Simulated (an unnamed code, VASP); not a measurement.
## Pd: VASP beside the unnamed code

The input INCAR:

```
SYSTEM = Pd
ALGO = Normal
EDIFF = 1E-7
EDIFFG = -0.01
ENCUT = 600
IBRION = 2
ISIF = 3
ISMEAR = -1
LASPH = .True.
LCHARG = .False.
LREAL = .False.
LWAVE = .False.
NELM = 80
NSW = 80
PREC = Accurate
SIGMA = 0.1
```

Contents of KPOINTS:

```
k-points
0
Gamma
  13 13 7
  0 0 0
```

File POSCAR:

```
Pd
1.0
    2.7505001182      0.0000000000      0.0000000000
   -1.3752500591      2.3820029755      0.0000000000
    0.0000000000      0.0000000000      4.4915666931
Pd
2
Direct
    0.3333333333      0.6666666667      0.2500000000
    0.6666666667      0.3333333333      0.7500000000
```

Input for the unnamed code:

```yaml
crystal:
  lattice:
    - [2.7505001182, 0.0, 0.0]
    - [-1.3752500591, 2.3820029755, 0.0]
    - [0.0, 0.0, 4.4915666931]
  atoms:
    - { symbol: Pd, position: [0.3333333333, 0.6666666667, 0.25] }
    - { symbol: Pd, position: [0.6666666667, 0.3333333333, 0.75] }
hamiltonian:
  xc: lda
  pseudopotentials:
    kind: paw
    paw:
      Pd: "pseudopotentials/Pd.paw"
basis:
  ecutwfc: 420
  fft_grid_basis: typed
kpoints:
  mp_grid: { grid: [13, 13, 7], shift: [0, 0, 0] }
magnetization:
  spin_polarized: false
scf:
  occupations: { method: fermi_dirac, width: 0.1 }
relax:
  max_steps: 60
  f_tol: 0.01
  cell: {}
```

Alike in both runs: task relaxation of cell and atoms; functional LDA; k mesh 13 × 13 × 7; occupations fermi-dirac, width 0.1 eV; no spin polarisation.

|  | VASP | unnamed code |
| --- | --- | --- |
| version | VASP 6.6.1 | unnamed code |
| potentials or method | VASP PAW LDA potentials, release 64 (Pd), cutoff 600 eV | plane waves (420 eV) with PAW, scalar-relativistic |
| valence electrons in the cell | 20 | 36 |

```csv
,VASP,unnamed code,unnamed code less VASP
relaxed volume (Å³/atom),14.25,14.23,-0.017
relaxed cell length with the largest relative difference (Å),2.701,2.699,-0.0018
```

LDA's correlation is that of Perdew and Zunger in VASP and of Perdew and Wang (1992) in the unnamed code. VASP's potentials hold 20 valence electrons a cell and the unnamed code's 36, so a difference there can come from the potentials and not from the codes.

How long it took:

|  | VASP | unnamed code |
| --- | --- | --- |
| wall time | not given | 4.4 s |
| run on | 1 core | 2 threads |
| processor | Intel Xeon 6975P-C (Granite Rapids) | Intel Xeon 6975P-C (Granite Rapids) |
| launch command | `mpirun -np 1 vasp_std > vasp.out` | `dft run input.yaml --threads 2 --pin off --max-ram 5120MiB --backend cpu --events-out ev --progress --plain --runs-dir out` |

Each run was timed once on a host shared with other jobs, which can slow it. The unnamed code's time covers its whole relaxation, of 6 steps. The unnamed code was a development build. These times show the scale of the cost.
